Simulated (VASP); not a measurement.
# MgH2 in VASP: further runs, part 2 of 2

VASP 6.6.1. The steps go on from the part before.

## 3. Relaxation of cell and atoms, PBE

This run uses another cell than the first one, of 14.11 Å³/atom.

INCAR reads:

```
PREC = Accurate
ENCUT = 600
EDIFF = 1E-6
ISMEAR = 0
SIGMA = 0.1
LREAL = F
LASPH = T
NELM = 100
ALGO = Normal
ISIF = 3
LWAVE = F
LCHARG = F
GGA = PE
IBRION = 2
NSW = 80
EDIFFG = -0.025
```

KPOINTS reads:

```
regular mesh
0
Gamma
  4 4 4
```

POSCAR reads:

```
MgH2
1.0
    1.5249432098     -2.6285975012      0.0208553758
   -4.5809925613     -2.6321556715     -0.0218530566
   -0.0370631900      0.0203986957     -5.2731824378
Mg H
2 4
Direct
    0.0014989827      0.9994746906     -0.0114738708
    0.5028119529      0.5076289488     -0.0033401754
    0.4811574496      0.8250793653      0.8155040132
    0.9893410081      0.3367265506      0.8310539343
    1.0273622753      0.6666690246      0.1941967017
    0.4978283314      0.1644214201      0.1740593970
```

Potentials or basis: VASP PAW PBE potentials, release 64 (Mg, H).

Run with:

```bash
$ cat potpaw_PBE.64/Mg/POTCAR potpaw_PBE.64/H/POTCAR > POTCAR
$ mpirun -np 1 vasp_std > vasp.out
```

Run time: 90 s. Hardware: 1 thread of Intel Xeon 8481C, shared host; peak memory 0.22 GiB.

The run converged. Its results:

| Item | Value |
| --- | --- |
| Free energy | -17.3140 eV |
| Relaxed volume | 13.73 Å³/atom |
| Relaxed cell | a = 3.009 Å, b = 5.232 Å, c = 5.237 Å, α = 89.89°, β = 91.75°, γ = 90.01° |
| Space group after relaxing (to 0.1 Å) | C2/m (No. 12) |
| Energy gained by relaxing | 11.0 meV/atom |
| Ionic steps | 13 |
| Pressure after relaxing | 0.0 GPa |
| Largest force after relaxing | 0.016 eV/Å |
| Band gap on the k mesh | 4.65 eV |

Forces on the atoms (eV/Å):
```
Mg   0.004  0.012 -0.004
Mg   0.004 -0.004  0.014
H   -0.005 -0.004 -0.010
H    0.001  0.004 -0.003
H   -0.001 -0.008  0.000
H   -0.003  0.001  0.003
```

The path:
| step | energy change (eV) | largest force (eV/Å) | pressure (GPa) | volume (Å³) |
| --- | --- | --- | --- | --- |
| 1 | 0.0000 | 0.4900 | -1.19 | 84.66 |
| 2 | -0.0369 | 0.3136 | -0.56 | 83.38 |
| 3 | -0.0536 | 0.1830 | 0.36 | 81.73 |
| 4 | -0.0536 | 0.1741 | 0.31 | 81.82 |
| 5 | -0.0594 | 0.1134 | 0.18 | 82.01 |
| 6 | -0.0611 | 0.0965 | 0.07 | 82.19 |
| 7 | -0.0631 | 0.0585 | -0.03 | 82.35 |
| 8 | -0.0642 | 0.0562 | -0.16 | 82.58 |
| 9 | -0.0650 | 0.0307 | -0.01 | 82.34 |
| 10 | -0.0651 | 0.0368 | 0.06 | 82.22 |
| 11 | -0.0653 | 0.0268 | 0.03 | 82.29 |
| 12 | -0.0655 | 0.0288 | -0.03 | 82.42 |
| 13 | -0.0657 | 0.0157 | 0.00 | 82.40 |

Final structure:
```xyz
6
Lattice="1.5044 -2.6056 0.0460 -4.5308 -2.6155 -0.0052 -0.0443 0.0667 -5.2365" Properties=species:S:1:pos:R:3 pbc="T T T"
Mg   -0.0444    0.0645   -5.2300
Mg   -1.5143   -2.6094    0.0127
H    -3.0727   -3.4020   -4.2824
H    -0.0605   -3.4009   -4.2619
H    -3.0154   -1.7541   -0.9369
H     0.0084   -1.7507   -0.9091
```

Levels at points of the mesh, in eV from the valence-band top:
```csv
k point,band 1,band 2,band 3,band 4,band 5,band 6,band 7,band 8
"(0.00, 0.00, 0.00)",-5.60,-1.95,-0.98,-0.57,4.99,5.28,6.92,10.29
"(0.50, 0.00, 0.00)",-2.30,-2.30,-0.01,-0.01,6.22,6.22,6.30,6.31
"(0.00, 0.50, 0.00)",-4.41,-4.40,-0.30,-0.29,6.50,6.51,7.44,7.47
"(0.50, 0.50, 0.00)",-1.94,-1.93,-0.56,-0.53,4.95,5.05,6.94,6.95
"(0.00, 0.00, 0.50)",-5.43,-1.86,-1.68,-0.57,4.67,5.81,8.30,9.64
"(0.50, 0.00, 0.50)",-2.18,-2.18,-0.15,-0.14,5.48,5.48,6.61,6.62
"(0.00, 0.50, 0.50)",-4.25,-4.24,-0.84,-0.83,6.59,6.62,9.82,9.83
"(0.50, 0.50, 0.50)",-1.85,-1.83,-0.57,-0.53,4.65,4.74,5.84,5.85
```

Caveat: the k points lie up to 0.52 Å⁻¹ apart in the final cell.

## 4. Single point, PBE (atoms taken out)

INCAR reads:

```
PREC = Accurate
ENCUT = 520
EDIFF = 1E-6
ISMEAR = 0
SIGMA = 0.02
LREAL = F
LASPH = T
NELM = 80
ALGO = Normal
ISIF = 2
LWAVE = F
LCHARG = F
GGA = PE
NBANDS = 9
```

KPOINTS reads:

```
regular mesh
0
Gamma
  12 12 6
```

POSCAR reads:

```
MgH2
1.0
    3.0188382293      0.0000000000      0.0000000000
   -1.5094191146      2.6143905965      0.0000000000
    0.0000000000      0.0000000000      5.2396104778
Mg H
1 2
Direct
    0.0000000000      0.0000000000      0.0000000000
    0.3333333333      0.6666666667      0.1778257850
    0.6666666667      0.3333333333      0.8221742150
```

Run with:

```bash
$ cat potpaw_PBE.64/Mg/POTCAR potpaw_PBE.64/H/POTCAR > POTCAR
$ mpirun -np 1 vasp_std > vasp.out
```

Wall time 18 s (1 thread of Intel Xeon 8481C, shared host); peak memory 0.18 GiB.

It converged, with:

| Item | Value |
| --- | --- |
| Free energy | -8.6533 eV |
| Pressure | -0.2 GPa |
| Band gap on the k mesh | 4.58 eV (least direct gap 4.91 eV) |

Forces in eV/Å, atoms in the order of the input:
```
Mg   0.000  0.000  0.000
H    0.000  0.000 -0.003
H    0.000  0.000  0.003
```

Stress tensor (GPa, compression positive):
```
-0.24  0.00  0.00
 0.00 -0.24  0.00
 0.00  0.00 -0.07
```

Levels at points of the mesh, in eV from the valence-band top:
```tsv
k point	band 1	band 2	band 3	band 4	band 5
(0.00, 0.00, 0.00)	-5.64	-1.02	5.23	12.43	14.33
(0.50, 0.00, 0.00)	-1.99	-0.61	4.94	6.88	10.24
(0.00, 0.00, 0.50)	-5.47	-1.72	8.23	9.58	14.28
(0.50, 0.00, 0.50)	-1.90	-0.61	4.63	5.77	11.33
```

Caveat: the cell differs from its parent crystal (atoms taken out). A k mesh can miss the band edges.

## 5. Single point, PBE (atoms taken out)

INCAR reads:

```
SYSTEM = MgH2
ALGO     = Normal         ! electronic algorithm
EDIFF    = 1E-7           ! SCF threshold, eV
ENCUT    = 520            ! plane-wave cutoff, eV
GGA      = PE             ! functional
ISIF     = 2              ! what is computed and relaxed
ISMEAR   = 0              ! smearing method
LASPH    = .True.         ! aspherical terms in the spheres
LCHARG   = .False.        ! write CHGCAR
LREAL    = .False.        ! projectors in reciprocal space
LWAVE    = .False.        ! write WAVECAR
NBANDS   = 9              ! bands
NELM     = 100            ! most SCF steps
PREC     = Accurate       ! precision mode
SIGMA    = 0.1            ! smearing width, eV
```

KPOINTS reads:

```
k-points
0
Gamma
  6 6 4
  0 0 0
```

POSCAR reads:

```
MgH2
1.0
    3.4489208600      0.0000000000      0.0000000000
   -1.7244604300      2.9868530800      0.0000000000
    0.0000000000      0.0000000000      5.3458273400
Mg H
1 2
Direct
    0.0000000000      0.0000000000      0.0000000000
    0.3333333300      0.6666666700      0.2500000000
    0.6666666700      0.3333333300      0.7500000000
```

Run with:

```bash
$ cat potpaw_PBE.64/Mg/POTCAR potpaw_PBE.64/H/POTCAR > POTCAR
$ mpirun -np 1 vasp_std > vasp.out
```

Run time: 12 s. Hardware: 1 thread of Intel Xeon 8481C, shared host; peak memory 0.18 GiB.

The run converged. Its results:

```
Free energy            : -7.4548 eV
Pressure               : -10.3 GPa
Largest force          : 1.282 eV/Å
Band gap on the k mesh : 3.02 eV (least direct gap 3.51 eV)
```

Forces in eV/Å, atoms in the order of the input:
```
Mg   0.000  0.000  0.000
H    0.000  0.000 -1.282
H    0.000  0.000  1.282
```

Stress tensor (GPa, compression positive):
```
-10.41   0.00   0.00
  0.00 -10.41   0.00
  0.00   0.00 -10.00
```

Levels at points of the mesh, in eV from the valence-band top:
```csv
k point,band 1,band 2,band 3,band 4,band 5,band 6
"(0.00, 0.00, 0.00)",-4.24,-0.69,4.16,10.09,10.33,12.42
"(0.50, 0.00, 0.00)",-1.32,-0.45,3.47,5.32,8.07,8.87
"(0.00, 0.00, 0.50)",-3.87,-1.76,6.54,8.92,11.01,12.04
"(0.50, 0.00, 0.50)",-1.07,-0.49,3.02,4.19,9.01,9.10
```

Caveat: the cell differs from its parent crystal (atoms taken out); the cell stands under tension; forces of over 1 eV/Å act on the atoms, so gaps and moduli don't describe the material at rest. A k mesh can miss the band edges.

## 6. Single point, PBE

INCAR reads:

```
SYSTEM = MgH2
PREC     = Accurate       ! precision mode
ENCUT    = 520            ! plane-wave cutoff, eV
EDIFF    = 1E-6           ! SCF threshold, eV
ISMEAR   = 0              ! smearing method
SIGMA    = 0.02           ! smearing width, eV
LREAL    = .False.        ! projectors in reciprocal space
LASPH    = .True.         ! aspherical terms in the spheres
NELM     = 80             ! most SCF steps
ALGO     = Normal         ! electronic algorithm
ISIF     = 2              ! what is computed and relaxed
LWAVE    = .False.        ! write WAVECAR
LCHARG   = .False.        ! write CHGCAR
GGA      = PE             ! functional
NBANDS   = 9              ! bands
```

KPOINTS reads:

```
Automatic mesh
0
Gamma
  12 12 6
  0 0 0
```

POSCAR reads:

```
MgH2
1.0
    3.0188382293      0.0000000000      0.0000000000
   -1.5094191146      2.6143905965      0.0000000000
    0.0000000000      0.0000000000      5.2396104778
Mg H
1 2
Direct
    0.0000000000      0.0000000000      0.0000000000
    0.3333333333      0.6666666667      0.1778257850
    0.6666666667      0.3333333333      0.8221742150
```

Potentials or basis: VASP PAW PBE potentials, release 64 (Mg, H).

Run with:

```bash
$ cat potpaw_PBE.64/Mg/POTCAR potpaw_PBE.64/H/POTCAR > POTCAR
$ mpirun -np 1 vasp_std > vasp.out
```

Wall time 9.2 s (1 thread of Intel Xeon 8481C, shared host); peak memory 0.18 GiB.

Results (log left out):

```yaml
Free_energy: -8.6533 eV
Pressure: -0.2 GPa
Band_gap_on_the_k_mesh: 4.58 eV (least direct gap 4.91 eV)
```

Forces on the atoms (eV/Å):
```
Mg   0.000  0.000  0.000
H    0.000  0.000 -0.003
H    0.000  0.000  0.003
```

Stress tensor (GPa, compression positive):
```
-0.24  0.00  0.00
 0.00 -0.24  0.00
 0.00  0.00 -0.07
```

Levels at points of the mesh, in eV from the valence-band top:
| k point | band 1 | band 2 | band 3 | band 4 | band 5 | band 6 | band 7 |
| --- | --- | --- | --- | --- | --- | --- | --- |
| (0.00, 0.00, 0.00) | -5.64 | -1.02 | 5.23 | 12.43 | 14.33 | 15.13 | 15.13 |
| (0.50, 0.00, 0.00) | -1.99 | -0.61 | 4.94 | 6.88 | 10.24 | 10.47 | 11.83 |
| (0.00, 0.00, 0.50) | -5.47 | -1.72 | 8.23 | 9.58 | 14.28 | 14.87 | 15.21 |
| (0.50, 0.00, 0.50) | -1.90 | -0.61 | 4.63 | 5.77 | 11.33 | 11.99 | 13.21 |

A k mesh can miss the band edges.

## 7. Summary

| task | cell | k mesh | cutoff (eV) | smearing | gap on the mesh (eV) | pressure (GPa) | largest force (eV/Å) |
| --- | --- | --- | --- | --- | --- | --- | --- |
| single point | a = 3.014, b = 5.239, c = 5.295 Å, angles 89.6, 91.0, 90.0°, 6 atoms, atomic positions A | 4 × 4 × 4 | 520 | gaussian 0.1 eV | 4.68 | -0.2 | - |
| relaxation of cell and atoms | relaxed from a = 3.039, b = 5.283, c = 5.273 Å, angles 89.5, 90.8, 90.2°, 6 atoms, atomic positions B | 4 × 4 × 4 | 600 | gaussian 0.1 eV | 4.65 | 0.0 | 0.02 |
| single point | a = 3.019, b = 3.019, c = 5.240 Å, angles 90.0, 90.0, 120.0°, 3 atoms, atomic positions C | 12 × 12 × 6 | 520 | gaussian 0.02 eV | 4.58 | -0.2 | - |
| single point | a = 3.449, b = 3.449, c = 5.346 Å, angles 90.0, 90.0, 120.0°, 3 atoms, atomic positions D | 6 × 6 × 4 | 520 | gaussian 0.1 eV | 3.02 | -10.3 | 1.28 |

Alike in all rows: level PBE; potentials or basis VASP PAW PBE potentials, release 64 (Mg, H); no spin polarisation.

Caveats: some runs use coarse meshes; the cell stands under tension (at least some runs); forces of over 1 eV/Å act on the atoms, so gaps and moduli don't describe the material at rest (at least some runs).

Total energies depend on the potentials used, so only differences within one code and one set of settings carry meaning.
